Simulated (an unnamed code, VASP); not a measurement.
AlCu3 in VASP and in the unnamed code

```
CELL_PARAMETERS angstrom
2.66188 -3.42928 0.00000
2.66188 3.42928 0.00000
0.00000 0.00000 2.76530
ATOMIC_POSITIONS crystal
Al 0.00000 0.00000 0.00000
Cu 0.00000 0.50000 0.50000
Cu 0.50000 0.50000 0.00000
Cu 0.50000 0.00000 0.50000
```

Alike in both runs: functional PBE; k mesh 12 × 12 × 18; occupations gaussian, width 0.1 eV; no spin polarisation.

The unnamed code relaxed the structure, and its values are those at the end. VASP's run is a single point on that final structure, the one shown.

|  | VASP | unnamed code |
| --- | --- | --- |
| version | VASP 6.6.1 | unnamed code |
| potentials or method | VASP PAW PBE potentials, release 64 (Al, Cu), cutoff 520 eV | scalar-relativistic, plane waves, PAW |
| valence electrons in the cell | 36 | 60 |

```tsv
	VASP	unnamed code	unnamed code less VASP
gap on the k mesh at the Fermi level (eV)	none	none	-
pressure (GPa)	0.4	0.0	-0.43
```

A gap of «none» marks a metal or a gap that the smearing closes. VASP's potentials hold 36 valence electrons a cell and the unnamed code's 60, so a difference there can come from the potentials and not from the codes.

Time and hardware:

- unnamed code: 275 s of wall time on 1 thread of an Intel Xeon 6975P-C (Granite Rapids), started by `dft run input.yaml --threads 1 --pin off --max-ram 2560MiB --backend cpu --events-out ev --progress --plain --runs-dir out`.

Each time is that of a single run on a host shared with other jobs, which can slow it. The unnamed code's time covers its whole relaxation, of 11 steps. The unnamed code was a development build.
